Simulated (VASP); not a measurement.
# Rb (Fm-3m) in VASP: single point with PBEsol

Aim: the single point of Rb with PBEsol.

All numbers are computed with VASP 6.6.1; they aren't measurements. Logs are shortened: lines on timing, memory, paths and dates and some standing lists are left out, and cuts for length are marked.

## 1. The cell of the first run

The structure is cubic, space group Fm-3m (No. 225). The conventional cell has a = 10.672 Å, b = 10.672 Å, c = 10.672 Å, α = 90.00°, β = 90.00°, γ = 90.00°.

This isn't the form of Rb at room conditions, which is bcc.

## 2. Single point, PBEsol

File INCAR:

```
PREC = Accurate
ENCUT = 500
EDIFF = 1E-6
ISMEAR = 1
SIGMA = 0.1
LREAL = F
LASPH = T
NELM = 120
ALGO = Normal
ISIF = 2
LWAVE = F
LCHARG = F
GGA = PS
NBANDS = 20
GGA_COMPAT = F
```

File KPOINTS:

```
Automatic mesh
0
Gamma
  4 4 4
```

File POSCAR:

```
Rb
1.0
    0.0000000000      5.3358200000      5.3358200000
    5.3358200000      0.0000000000      5.3358200000
    5.3358200000      5.3358200000      0.0000000000
Rb
3
Direct
    0.2500000000      0.2500000000      0.2500000000
    0.7500000000      0.7500000000      0.7500000000
    0.5000000000      0.5000000000      0.5000000000
```

Potentials or basis: VASP PAW PBE potentials, release 64 (Rb_sv).

Command:

```console
$ cat potpaw_PBE.64/Rb_sv/POTCAR > POTCAR
$ mpirun -np 1 vasp_std > vasp.out
```

OUTCAR:

```text
PREC = Accurate
   ENCUT = 500
   EDIFF = 1E-6
   ISMEAR = 1
   LREAL = F
   LASPH = T
   NELM = 120
   ISIF = 2
   GGA = PS

 ion  position               nearest neighbor table
   1  0.250  0.250  0.250-   3 4.62   3 4.62   3 4.62   3 4.62   2 5.34   2 5.34   2 5.34   2 5.34
                             2 5.34   2 5.34
   2  0.750  0.750  0.750-   3 4.62   3 4.62   3 4.62   3 4.62   1 5.34   1 5.34   1 5.34   1 5.34
                             1 5.34   1 5.34
   3  0.500  0.500  0.500-   1 4.62   1 4.62   1 4.62   1 4.62   2 4.62   2 4.62   2 4.62   2 4.62

  LATTYP: Found a face centered cubic cell.
 ALAT       =    10.6716400000

  Lattice vectors:

 A1 = (   0.0000000000,   5.3358200000,   5.3358200000)
 A2 = (   5.3358200000,   0.0000000000,   5.3358200000)
 A3 = (   5.3358200000,   5.3358200000,   0.0000000000)

Analysis of symmetry for initial positions (statically):
=====================================================================
 Subroutine PRICEL returns:
 Original cell was already a primitive cell.

 Routine SETGRP: Setting up the symmetry group for a
 face centered cubic supercell.

 Subroutine GETGRP returns: Found 48 space group operations
 (whereof 48 operations were pure point group operations)
 out of a pool of 48 trial point group operations.

The static configuration has the point symmetry O_h .

Analysis of symmetry for dynamics (positions and initial velocities):
=====================================================================
 Subroutine PRICEL returns:
 Original cell was already a primitive cell.

 Routine SETGRP: Setting up the symmetry group for a
 face centered cubic supercell.

 Subroutine GETGRP returns: Found 48 space group operations
 (whereof 48 operations were pure point group operations)
 out of a pool of 48 trial point group operations.

The dynamic configuration has the point symmetry O_h .

 Subroutine INISYM returns: Found 48 space group operations
 (whereof 48 operations are pure point group operations),
 and found     1 'primitive' translations

----------------------------------------------------------------------------------------

                                     Primitive cell

  volume of cell :     303.8320

  direct lattice vectors                    reciprocal lattice vectors
[... 68 lines left out ...]
   LSORBIT =      F    spin-orbit coupling
   LASPH  =      T    aspherical Exc in radial PAW
   ENCUT  =  500.0 eV  36.75 Ry    6.06 a.u.  13.76 13.76 13.76*2*pi/ulx,y,z
   NELM   =    120;   NELMIN=  2; NELMDL= -5     # of ELM steps
   EDIFF  = 0.1E-05   stopping-criterion for ELM
   LREAL  =      F    real-space projection
   EDIFFG = 0.1E-04   stopping-criterion for IOM
   NSW    =      0    number of steps for IOM
   IBRION =     -1    ionic relax: 0-MD 1-quasi-New 2-CG
   NFREE  =      0    steps in history (QN), initial steepest desc. (CG)
   ISIF   =      2    stress and relaxation
   ISYM   =      2    0-nonsym 1-usesym 2-fastsym
   POTIM  = 0.5000    time-step for ionic-motion
   TEBEG  =    0.0;   TEEND  =   0.0 temperature during run
   PSTRESS=    0.0 pullay stress
   NELECT =      27.0000    total number of electrons
   NUPDOWN=      -1.0000    fix difference up-down
   EMIN   =  10.00;   EMAX   =-10.00  energy-range for DOS
   EFERMI =   0.00;   METHOD = LEGACY
   ISMEAR =     1;   SIGMA  =   0.10  broadening in eV -4-tet -1-fermi 0-gaus
   EFERMI_NEDOS =   21; number of points for ismear=-14 and -15
   IALGO  =     38    algorithm
   IMIX   =      4    mixing-type and parameters
     AMIX     =   0.40;   BMIX     =  1.00
     AMIX_MAG =   1.60;   BMIX_MAG =  1.00
  volume/ion in A,a.u.               =     101.28       683.45
  Fermi-wavevector in a.u.,A,eV,Ry     =   0.730553  1.380545  7.261529  0.533707
  Thomas-Fermi vector in A             =   1.822551
   LORBIT       =      0    0 simple, 1 ext, 2 COOP (PROOUT), +10 PAW based schemes
   GGA     = PS    functional components
   LHFCALC =     F    Hartree Fock is set to
   AEXX    =    0.0000 exact exchange contribution
   IVDW    =     0    specifies the selected vdW correction
   LEPSILON=     F    determine dielectric tensor
   LRPA    =     F    only Hartree local field effects (RPA)
 non-spin polarized calculation
 Methfessel and Paxton  Order N= 1 SIGMA  =   0.10
  energy-cutoff  :      500.00
  volume of cell :      303.83
 maximum number of plane-waves:      7768
   NGX = 27   NGY = 27   NGZ = 27

 number of electron      26.9999999 magnetization

 Free energy of the ion-electron system (eV)
  ---------------------------------------------------
  ext. energy  EPLUGINS =         0.00000000
  ---------------------------------------------------
  free energy    TOTEN  =        -2.67696397 eV

  energy without entropy =       -2.66491976  energy(sigma->0) =       -2.67294923

 E-fermi :  -0.3282     XC(G=0):  -5.2177

 val. band max:       -0.3464438842   @ k =   0.5000   0.2500   0.0000
 cond. band min:       0.0039825066   @ k =  -0.2500   0.2500   0.0000
 fundamental gap:      0.3504263908
 Fermi energy:        -0.3281935396

 k-point     1 :       0.0000    0.0000    0.0000
  band No.  band energies     occupation
      1     -29.2652      2.00000
      2     -29.2623      2.00000
      3     -29.2331      2.00000
      4     -13.3823      2.00000
      5     -13.3823      2.00000
      6     -13.3823      2.00000
[... 173 lines left out ...]
     19       1.7472      0.00000
     20       1.8218      0.00000

------------------------ aborting loop because EDIFF is reached ----------------------------------------

  FORCE on cell =-STRESS in cart. coord.  units (eV):
  Direction    XX          YY          ZZ          XY          YZ          ZX
  --------------------------------------------------------------------------------------
  -------------------------------------------------------------------------------------
  Total        0.1166940      0.1166940      0.1166940     -0.0000000      0.0000000      0.0000000
  in kB        0.6153549      0.6153549      0.6153549     -0.0000000      0.0000000      0.0000000
  external PRESSURE =       0.6153549 kB  Pullay stress =       0.0000000 kB

 VOLUME and BASIS-vectors are now :
 -----------------------------------------------------------------------------
  energy-cutoff  :      500.00
  volume of cell :      303.83
      direct lattice vectors                 reciprocal lattice vectors
     0.000000000  5.335820000  5.335820000    -0.093706309  0.093706309  0.093706309
     5.335820000  0.000000000  5.335820000     0.093706309 -0.093706309  0.093706309
     5.335820000  5.335820000  0.000000000     0.093706309  0.093706309 -0.093706309

 POSITION                                       TOTAL-FORCE (eV/Angst)
 -----------------------------------------------------------------------------------
      2.66791      2.66791      2.66791         0.000000     -0.000000      0.000000
      8.00373      8.00373      8.00373         0.000000      0.000000     -0.000000
      5.33582      5.33582      5.33582        -0.000000      0.000000     -0.000000
 -----------------------------------------------------------------------------------
    total drift:                                0.000000      0.000000      0.000000

  FREE ENERGIE OF THE ION-ELECTRON SYSTEM (eV)
  ---------------------------------------------------
  free  energy   TOTEN  =        -2.6769639667 eV

  energy  without entropy=       -2.6649197609  energy(sigma->0) =       -2.67294923
```

OSZICAR:

```text
N       E                     dE             d eps       ncg     rms          rms(c)
DAV:   1     0.192285143911E+03    0.19229E+03   -0.96729E+03   320   0.953E+02
DAV:   2     0.191459581244E+02   -0.17314E+03   -0.17089E+03   412   0.210E+02
DAV:   3    -0.188164149426E+01   -0.21028E+02   -0.20894E+02   496   0.697E+01
DAV:   4    -0.265275251951E+01   -0.77111E+00   -0.76994E+00   464   0.149E+01
DAV:   5    -0.267708279024E+01   -0.24330E-01   -0.24328E-01   480   0.199E+00    0.171E+00
DAV:   6    -0.267615138845E+01    0.93140E-03   -0.76956E-03   424   0.482E-01    0.105E+00
DAV:   7    -0.267677687014E+01   -0.62548E-03   -0.10096E-02   404   0.520E-01    0.896E-02
DAV:   8    -0.267695127653E+01   -0.17441E-03   -0.92076E-04   516   0.213E-01    0.269E-02
DAV:   9    -0.267696384455E+01   -0.12568E-04   -0.60520E-05   456   0.477E-02    0.141E-02
DAV:  10    -0.267696423654E+01   -0.39199E-06   -0.15704E-05   488   0.256E-02    0.517E-03
DAV:  11    -0.267696396670E+01    0.26984E-06   -0.64279E-07   272   0.535E-03
   1 F= -.26769640E+01 E0= -.26729492E+01  d E =-.120442E-01
```

It took 39 s on 1 thread of Intel Xeon 8481C, shared host; peak memory 0.41 GiB.

What came out:

```
Free energy            : -2.6770 eV
Pressure               : 0.1 GPa
Band gap on the k mesh : zero (an odd number of electrons rules out a gap without spin polarisation)
```

Caveat: the PAW data sets were made with another functional, which shifts forces and pressure a little.

The gap in the log of VASP goes by the Fermi energy; the results here count the filled bands.